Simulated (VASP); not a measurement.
# Al2O3 (P1) in VASP: notebook, part 2 of 3

VASP 6.6.1. Earlier steps stand in the parts before.

### Step 4. Single point, LDA

This run uses another cell than the first one, of 13.24 Å³/atom, 0.984 times its volume.

The input, INCAR:

```
PREC = Accurate
ENCUT = 520
EDIFF = 1E-6
ISMEAR = 0
SIGMA = 0.01
LREAL = F
LASPH = T
NELM = 80
ALGO = Normal
ISIF = 2
LWAVE = F
LCHARG = F
GGA = CA
NBANDS = 20
```

The input, KPOINTS:

```
Automatic mesh
0
Gamma
  3 3 1
```

The input, POSCAR:

```
Al2O3
1.0
    2.8632738381     -0.0003345334     -0.0010597357
   -1.4319261693      2.4875626014      0.0008719222
   -0.0034299266      0.0012784919      9.2967562436
Al O
2 3
Direct
    0.0175370915      0.0203404734      0.1496127494
    0.0016825428     -0.0064431699      0.8493541580
    0.3507265720      0.6894271221      0.2192447916
    0.6656955696      0.3434896004      0.0003813522
    0.3358879400      0.6635843715      0.7795810149
```

Potentials or basis: VASP PAW LDA potentials, release 64 (Al, O).

On the command line:

```
> cat potpaw_LDA.64/Al/POTCAR potpaw_LDA.64/O/POTCAR > POTCAR
> mpirun -np 1 vasp_std > vasp.out
```

OUTCAR:

```text
PREC = Accurate
   ENCUT = 520
   EDIFF = 1E-6
   ISMEAR = 0
   LREAL = F
   LASPH = T
   NELM = 80
   ISIF = 2
   GGA = CA

 ion  position               nearest neighbor table
   1  0.018  0.020  0.150-   3 1.77   3 1.78   3 1.79   4 2.12   4 2.17   4 2.18   2 2.79
   2  0.002  0.994  0.849-   5 1.77   5 1.77   5 1.79   4 2.14   4 2.16   4 2.21   1 2.79
   3  0.351  0.689  0.219-   1 1.77   1 1.78   1 1.79
   4  0.666  0.343  0.000-   1 2.12   2 2.14   2 2.16   1 2.17   1 2.18   2 2.21
   5  0.336  0.664  0.780-   2 1.77   2 1.77   2 1.79

  LATTYP: Found a triclinic cell.
 ALAT       =     2.8632740538
 B/A-ratio  =     1.0022370577
 C/A-ratio  =     3.2468973593
 COS(alpha) =     0.0001302751
 COS(beta)  =     0.0007390672
 COS(gamma) =     0.4986818567

  Lattice vectors:

 A1 = (  -2.8632738381,   0.0003345334,   0.0010597357)
 A2 = (  -1.4313476688,  -2.4872280680,   0.0001878135)
 A3 = (  -0.0034299266,   0.0012784919,   9.2967562436)

Analysis of symmetry for initial positions (statically):
=====================================================================
 Subroutine PRICEL returns:
 Original cell was already a primitive cell.

 Routine SETGRP: Setting up the symmetry group for a
 triclinic supercell.

 Subroutine GETGRP returns: Found  1 space group operations
 (whereof  1 operations were pure point group operations)
 out of a pool of  2 trial point group operations.

The static configuration has the point symmetry C_1 .

Analysis of symmetry for dynamics (positions and initial velocities):
=====================================================================
 Subroutine PRICEL returns:
 Original cell was already a primitive cell.

 Routine SETGRP: Setting up the symmetry group for a
 triclinic supercell.

 Subroutine GETGRP returns: Found  1 space group operations
 (whereof  1 operations were pure point group operations)
 out of a pool of  2 trial point group operations.

The dynamic configuration has the point symmetry C_1 .

 Subroutine INISYM returns: Found  1 space group operations
 (whereof  1 operations are pure point group operations),
 and found     1 'primitive' translations

----------------------------------------------------------------------------------------

                                     Primitive cell

  volume of cell :      66.2124

  direct lattice vectors                    reciprocal lattice vectors
     2.863273838 -0.000334533 -0.001059736     0.349274091  0.201054085  0.000101211
    -1.431926169  2.487562601  0.000871922     0.000046951  0.402026979 -0.000055270
    -0.003429927  0.001278492  9.296756244     0.000039809 -0.000014787  0.107564416

  length of vectors
     2.863274054  2.870258004  9.296756964     0.403007625  0.402026986  0.107564424

  position of ions in fractional coordinates (direct lattice)
     0.017537092  0.020340473  0.149612749
     0.001682543  0.993556830  0.849354158
     0.350726572  0.689427122  0.219244792
     0.665695570  0.343489600  0.000381352
     0.335887940  0.663584372  0.779581015

  ion indices of the primitive-cell ions
   primitive index   ion index
                 1           1
                 2           2
[... 21 lines left out ...]

  Shift w.r.t. Gamma in fractional coordinates (k-lattice)
     0.000000000  0.000000000  0.000000000

 Subroutine IBZKPT returns following result:
 ===========================================

 Found      5 irreducible k-points:

 Following reciprocal coordinates:
            Coordinates               Weight
  0.000000  0.000000  0.000000      1.000000
  0.333333 -0.000000  0.000000      2.000000
 -0.000000  0.333333 -0.000000      2.000000
  0.333333  0.333333 -0.000000      2.000000
 -0.333333  0.333333  0.000000      2.000000
   k-points           NKPTS =      5   k-points in BZ     NKDIM =      5   number of bands    NBANDS=     20
   number of dos      NEDOS =    301   number of ions     NIONS =      5
   total plane-waves  NPLWV =  40320
   dimension x,y,z NGX =    24 NGY =   24 NGZ =   70
   dimension x,y,z NGXF=    48 NGYF=   48 NGZF=  140
   ions per type =               2   3
   NGX,Y,Z   is equivalent  to a cutoff of  13.93, 13.90, 12.52 a.u.
   NGXF,Y,Z  is equivalent  to a cutoff of  27.87, 27.80, 25.03 a.u.
 SYSTEM =  unknown system
   PREC   = accura    normal or accurate (medium, high low for compatibility)
   ISTART =      0    job   : 0-new  1-cont  2-samecut
   ICHARG =      2    charge: 1-file 2-atom 10-const
   ISPIN  =      1    spin polarized calculation?
   LNONCOLLINEAR =      F non collinear calculations
   LSORBIT =      F    spin-orbit coupling
   LASPH  =      T    aspherical Exc in radial PAW
   ENCUT  =  520.0 eV  38.22 Ry    6.18 a.u.   5.32  5.34 17.29*2*pi/ulx,y,z
   NELM   =     80;   NELMIN=  2; NELMDL= -5     # of ELM steps
   EDIFF  = 0.1E-05   stopping-criterion for ELM
   LREAL  =      F    real-space projection
   EDIFFG = 0.1E-04   stopping-criterion for IOM
   NSW    =      0    number of steps for IOM
   IBRION =     -1    ionic relax: 0-MD 1-quasi-New 2-CG
   NFREE  =      0    steps in history (QN), initial steepest desc. (CG)
   ISIF   =      2    stress and relaxation
   ISYM   =      2    0-nonsym 1-usesym 2-fastsym
   POTIM  = 0.5000    time-step for ionic-motion
   TEBEG  =    0.0;   TEEND  =   0.0 temperature during run
   PSTRESS=    0.0 pullay stress
   NELECT =      24.0000    total number of electrons
   NUPDOWN=      -1.0000    fix difference up-down
   EMIN   =  10.00;   EMAX   =-10.00  energy-range for DOS
   EFERMI =   0.00;   METHOD = LEGACY
   ISMEAR =     0;   SIGMA  =   0.01  broadening in eV -4-tet -1-fermi 0-gaus
   EFERMI_NEDOS =   21; number of points for ismear=-14 and -15
   IALGO  =     38    algorithm
   IMIX   =      4    mixing-type and parameters
     AMIX     =   0.40;   BMIX     =  1.00
     AMIX_MAG =   1.60;   BMIX_MAG =  1.00
  volume/ion in A,a.u.               =      13.24        89.36
  Fermi-wavevector in a.u.,A,eV,Ry     =   1.167254  2.205791 18.537707  1.362483
  Thomas-Fermi vector in A             =   2.303757
   LORBIT       =      0    0 simple, 1 ext, 2 COOP (PROOUT), +10 PAW based schemes
   GGA     = CA    functional components
   LHFCALC =     F    Hartree Fock is set to
   AEXX    =    0.0000 exact exchange contribution
   IVDW    =     0    specifies the selected vdW correction
   LEPSILON=     F    determine dielectric tensor
   LRPA    =     F    only Hartree local field effects (RPA)
 non-spin polarized calculation
 Gauss-broadening in eV      SIGMA  =   0.01
  energy-cutoff  :      520.00
  volume of cell :       66.21
 maximum number of plane-waves:      1803
 NGX is ok and might be reduce to    24
   NGX = 11   NGY = 11   NGZ = 35

 number of electron      23.9999997 magnetization

 Free energy of the ion-electron system (eV)
  ---------------------------------------------------
  ext. energy  EPLUGINS =         0.00000000
  ---------------------------------------------------
  free energy    TOTEN  =       -39.97747263 eV

  energy without entropy =      -39.97747263  energy(sigma->0) =      -39.97747263

 E-fermi :   0.8651     XC(G=0):  -8.9338

 val. band max:        0.7456967001   @ k =   0.3333   0.3333  -0.0000
 cond. band min:       5.7140125668   @ k =   0.0000   0.0000   0.0000
 fundamental gap:      4.9683158667
 Fermi energy:         0.8650651668

 k-point     1 :       0.0000    0.0000    0.0000
  band No.  band energies     occupation
      1     -17.8356      2.00000
      2     -16.8405      2.00000
      3     -15.4201      2.00000
      4      -4.2367      2.00000
      5      -1.4395      2.00000
      6      -0.8586      2.00000
[... 104 lines left out ...]
     19      13.6963      0.00000
     20      14.4170      0.00000

------------------------ aborting loop because EDIFF is reached ----------------------------------------

  FORCE on cell =-STRESS in cart. coord.  units (eV):
  Direction    XX          YY          ZZ          XY          YZ          ZX
  --------------------------------------------------------------------------------------
  -------------------------------------------------------------------------------------
  Total       -0.6043948     -1.3736132     -1.2626135     -0.4138585     -0.0423421      0.0368382
  in kB      -14.6248783    -33.2380820    -30.5521607    -10.0143640     -1.0245747      0.8913947
  external PRESSURE =     -26.1383736 kB  Pullay stress =       0.0000000 kB

 VOLUME and BASIS-vectors are now :
 -----------------------------------------------------------------------------
  energy-cutoff  :      520.00
  volume of cell :       66.21
      direct lattice vectors                 reciprocal lattice vectors
     2.863273838 -0.000334533 -0.001059736     0.349274091  0.201054085  0.000101211
    -1.431926169  2.487562601  0.000871922     0.000046951  0.402026979 -0.000055270
    -0.003429927  0.001278492  9.296756244     0.000039809 -0.000014787  0.107564416

 POSITION                                       TOTAL-FORCE (eV/Angst)
 -----------------------------------------------------------------------------------
      0.02057      0.05078      1.39091        -0.061814      0.204623     -0.406108
     -1.42080      2.47262      7.89710        -0.017867      0.129009      0.483423
      0.01627      1.71516      2.03849         0.015580     -0.190826      0.044828
      1.41422      0.85423      0.00314         0.095815     -0.024426     -0.141927
      0.00886      1.65159      7.24780        -0.031714     -0.118379      0.019785
 -----------------------------------------------------------------------------------
    total drift:                               -0.000038     -0.000571      0.000410

  FREE ENERGIE OF THE ION-ELECTRON SYSTEM (eV)
  ---------------------------------------------------
  free  energy   TOTEN  =       -39.9774726276 eV

  energy  without entropy=      -39.9774726276  energy(sigma->0) =      -39.97747263
```

stdout:

```text
POSCAR found type information on POSCAR AlO
 POSCAR found :  2 types and       5 ions
 scaLAPACK will be used
 LDA part: xc-table for (Slater(with rela. corr.)+CA(PZ))
 , standard interpolation
 POSCAR, INCAR and KPOINTS ok, starting setup
 FFT: planning ... GRIDC
 FFT: planning ... GRID_SOFT
 FFT: planning ... GRID
 WAVECAR not read
 entering main loop
```

It took 4.5 s on 1 thread of Intel Xeon 6975P-C (Granite Rapids), shared host; peak memory 0.15 GiB.

Results:

- Free energy: -39.9775 eV
- Pressure: -2.6 GPa
- Largest force: 0.501 eV/Å
- Band gap on the k mesh: 4.97 eV, indirect (least direct gap 5.23 eV)

Forces on the atoms (eV/Å):
```
Al  -0.062  0.205 -0.406
Al  -0.018  0.129  0.483
O    0.016 -0.191  0.045
O    0.096 -0.024 -0.142
O   -0.032 -0.118  0.020
```

Caveat: the k points lie up to 0.84 Å⁻¹ apart. A k mesh can miss the band edges.

### Step 5. Single point, LDA

This run uses another cell than the first one, of 13.21 Å³/atom, 0.982 times its volume.

The input, INCAR:

```
SYSTEM = Al2O3
PREC = Accurate
ENCUT = 520
EDIFF = 1E-6
ISMEAR = 0
SIGMA = 0.01
LREAL = .False.
LASPH = .True.
NELM = 60
ALGO = Normal
ISIF = 2
LWAVE = .False.
LCHARG = .False.
NBANDS = 20
```

The input, KPOINTS:

```
regular mesh
0
Gamma
  3 3 1
  0 0 0
```

The input, POSCAR:

```
Al2O3
1.0
    2.8610428102     -0.0009940209     -0.0010337908
   -1.4313798812      2.4852107078      0.0008259232
   -0.0033456080      0.0011545280      9.2888834467
Al O
2 3
Direct
    0.0177194087      0.0208864496      0.1490424280
    0.0017900426     -0.0062255950      0.8499268532
    0.3503514279      0.6890193673      0.2192121660
    0.6661121688      0.3432673327      0.0001338118
    0.3355566645      0.6634508407      0.7798588098
```

Potentials or basis: VASP PAW LDA potentials, release 64 (Al, O).

On the command line:

```
> cat potpaw_LDA.64/Al/POTCAR potpaw_LDA.64/O/POTCAR > POTCAR
> mpirun -np 1 vasp_std > vasp.out
```

OUTCAR:

```text
SYSTEM = Al2O3
   PREC = Accurate
   ENCUT = 520
   EDIFF = 1E-6
   ISMEAR = 0
   LREAL = .False.
   LASPH = .True.
   NELM = 60
   ISIF = 2

 ion  position               nearest neighbor table
   1  0.018  0.021  0.149-   3 1.77   3 1.78   3 1.78   4 2.12   4 2.17   4 2.18   2 2.78
   2  0.002  0.994  0.850-   5 1.77   5 1.77   5 1.79   4 2.14   4 2.16   4 2.20   1 2.78
   3  0.350  0.689  0.219-   1 1.77   1 1.78   1 1.78
   4  0.666  0.343  0.000-   1 2.12   2 2.14   2 2.16   1 2.17   1 2.18   2 2.20
   5  0.336  0.663  0.780-   2 1.77   2 1.77   2 1.79

  LATTYP: Found a triclinic cell.
 ALAT       =     2.8610431696
 B/A-ratio  =     1.0018125663
 C/A-ratio  =     3.2466773726
 COS(alpha) =     0.0001444502
 COS(beta)  =     0.0007215499
 COS(gamma) =     0.4984946163

  Lattice vectors:

 A1 = (  -2.8610428102,   0.0009940209,   0.0010337908)
 A2 = (  -1.4296629290,  -2.4842166869,   0.0002078676)
 A3 = (  -0.0033456080,   0.0011545280,   9.2888834467)

Analysis of symmetry for initial positions (statically):
=====================================================================
 Subroutine PRICEL returns:
 Original cell was already a primitive cell.

 Routine SETGRP: Setting up the symmetry group for a
 triclinic supercell.

 Subroutine GETGRP returns: Found  1 space group operations
 (whereof  1 operations were pure point group operations)
 out of a pool of  2 trial point group operations.

The static configuration has the point symmetry C_1 .

Analysis of symmetry for dynamics (positions and initial velocities):
=====================================================================
 Subroutine PRICEL returns:
 Original cell was already a primitive cell.

 Routine SETGRP: Setting up the symmetry group for a
 triclinic supercell.

 Subroutine GETGRP returns: Found  1 space group operations
 (whereof  1 operations were pure point group operations)
[... 107 lines left out ...]
     AMIX     =   0.40;   BMIX     =  1.00
     AMIX_MAG =   1.60;   BMIX_MAG =  1.00
  volume/ion in A,a.u.               =      13.21        89.12
  Fermi-wavevector in a.u.,A,eV,Ry     =   1.168308  2.207781 18.571173  1.364943
  Thomas-Fermi vector in A             =   2.304796
   LORBIT       =      0    0 simple, 1 ext, 2 COOP (PROOUT), +10 PAW based schemes
   GGA     = CA    functional components
   LHFCALC =     F    Hartree Fock is set to
   AEXX    =    0.0000 exact exchange contribution
   IVDW    =     0    specifies the selected vdW correction
   LEPSILON=     F    determine dielectric tensor
   LRPA    =     F    only Hartree local field effects (RPA)
 non-spin polarized calculation
 Gauss-broadening in eV      SIGMA  =   0.01
  energy-cutoff  :      520.00
  volume of cell :       66.03
 maximum number of plane-waves:      1797
 NGX is ok and might be reduce to    24
   NGX = 11   NGY = 11   NGZ = 35

 number of electron      23.9999998 magnetization

 Free energy of the ion-electron system (eV)
  ---------------------------------------------------
  ext. energy  EPLUGINS =         0.00000000
  ---------------------------------------------------
  free energy    TOTEN  =       -39.98529164 eV

  energy without entropy =      -39.98529164  energy(sigma->0) =      -39.98529164

 E-fermi :   0.8733     XC(G=0):  -8.9408

 val. band max:        0.7526414377   @ k =   0.3333   0.3333  -0.0000
 cond. band min:       5.7274863478   @ k =   0.0000   0.0000   0.0000
 fundamental gap:      4.9748449101
 Fermi energy:         0.8733379558

 k-point     1 :       0.0000    0.0000    0.0000
  band No.  band energies     occupation
      1     -17.8747      2.00000
      2     -16.8232      2.00000
      3     -15.4412      2.00000
      4      -4.2645      2.00000
      5      -1.4179      2.00000
      6      -0.8442      2.00000
[... 104 lines left out ...]
     19      13.6774      0.00000
     20      14.4677      0.00000

------------------------ aborting loop because EDIFF is reached ----------------------------------------

  FORCE on cell =-STRESS in cart. coord.  units (eV):
  Direction    XX          YY          ZZ          XY          YZ          ZX
  --------------------------------------------------------------------------------------
  -------------------------------------------------------------------------------------
  Total       -0.5543996     -1.1993427     -1.0024895     -0.3803081     -0.0245352      0.0290626
  in kB      -13.4514575    -29.0997837    -24.3235134     -9.2274579     -0.5953013      0.7051491
  external PRESSURE =     -22.2915849 kB  Pullay stress =       0.0000000 kB

 VOLUME and BASIS-vectors are now :
 -----------------------------------------------------------------------------
  energy-cutoff  :      520.00
  volume of cell :       66.03
      direct lattice vectors                 reciprocal lattice vectors
     2.861042810 -0.000994021 -0.001033791     0.349592899  0.201351201  0.000100888
    -1.431379881  2.485210708  0.000825923     0.000139810  0.402460910 -0.000049972
    -0.003345608  0.001154528  9.288883447     0.000038895 -0.000013376  0.107655581

 POSITION                                       TOTAL-FORCE (eV/Angst)
 -----------------------------------------------------------------------------------
      0.02030      0.05206      1.38444        -0.059426      0.159467     -0.267549
     -1.42019      2.47072      7.89569        -0.026529      0.111890      0.349270
      0.01539      1.71226      2.03644         0.017359     -0.145600     -0.009374
      1.41443      0.85243      0.00084         0.087404     -0.024628     -0.098948
      0.00778      1.64938      7.24422        -0.018807     -0.101130      0.026602
 -----------------------------------------------------------------------------------
    total drift:                                0.000178     -0.000706      0.000117

  FREE ENERGIE OF THE ION-ELECTRON SYSTEM (eV)
  ---------------------------------------------------
  free  energy   TOTEN  =       -39.9852916423 eV

  energy  without entropy=      -39.9852916423  energy(sigma->0) =      -39.98529164
```

OSZICAR:

```text
N       E                     dE             d eps       ncg     rms          rms(c)
DAV:   1     0.115873357140E+03    0.11587E+03   -0.12293E+04   200   0.109E+03
DAV:   2    -0.366906266131E+02   -0.15256E+03   -0.14804E+03   264   0.241E+02
DAV:   3    -0.447923080001E+02   -0.81017E+01   -0.80747E+01   256   0.594E+01
DAV:   4    -0.448701217723E+02   -0.77814E-01   -0.77798E-01   256   0.655E+00
DAV:   5    -0.448711990185E+02   -0.10772E-02   -0.10772E-02   244   0.734E-01    0.130E+01
DAV:   6    -0.401762705432E+02    0.46949E+01   -0.14618E+01   216   0.271E+01    0.485E+00
DAV:   7    -0.400775228087E+02    0.98748E-01   -0.45669E-01   228   0.474E+00    0.248E+00
DAV:   8    -0.400029679167E+02    0.74555E-01   -0.55134E-02   240   0.207E+00    0.917E-01
DAV:   9    -0.399841895703E+02    0.18778E-01   -0.19332E-02   264   0.112E+00    0.176E-01
DAV:  10    -0.399839774008E+02    0.21217E-03   -0.28365E-03   248   0.338E-01    0.134E-01
DAV:  11    -0.399849804907E+02   -0.10031E-02   -0.31108E-03   228   0.542E-01    0.905E-02
DAV:  12    -0.399851609763E+02   -0.18049E-03   -0.47724E-04   236   0.156E-01    0.559E-02
DAV:  13    -0.399852856326E+02   -0.12466E-03   -0.26594E-04   228   0.119E-01    0.196E-02
DAV:  14    -0.399852910685E+02   -0.54359E-05   -0.22261E-05   248   0.486E-02    0.603E-03
DAV:  15    -0.399852916423E+02   -0.57377E-06   -0.44278E-06   248   0.150E-02
   1 F= -.39985292E+02 E0= -.39985292E+02  d E =-.678758E-66
```

stdout:

```text
POSCAR found type information on POSCAR AlO
 POSCAR found :  2 types and       5 ions
 scaLAPACK will be used
 LDA part: xc-table for (Slater(with rela. corr.)+CA(PZ))
 , standard interpolation
 POSCAR, INCAR and KPOINTS ok, starting setup
 FFT: planning ... GRIDC
 FFT: planning ... GRID_SOFT
 FFT: planning ... GRID
 WAVECAR not read
 entering main loop
```

Run time: 4.7 s. Hardware: 1 thread of Intel Xeon 6975P-C (Granite Rapids), shared host; peak memory 0.14 GiB.

Results:

```yaml
Free_energy: -39.9853 eV
Pressure: -2.2 GPa
Largest_force: 0.368 eV/Å
Band_gap_on_the_k_mesh: 4.97 eV, indirect (least direct gap 5.23 eV)
```

Forces in eV/Å, atoms in the order of the input:
```
Al  -0.059  0.159 -0.268
Al  -0.027  0.112  0.349
O    0.017 -0.146 -0.009
O    0.087 -0.025 -0.099
O   -0.019 -0.101  0.027
```

Caveat: the k points lie up to 0.84 Å⁻¹ apart. Expect the measured gap to be larger: semilocal functionals such as LDA lack the derivative discontinuity.

(Part 2 of 3 ends here.)
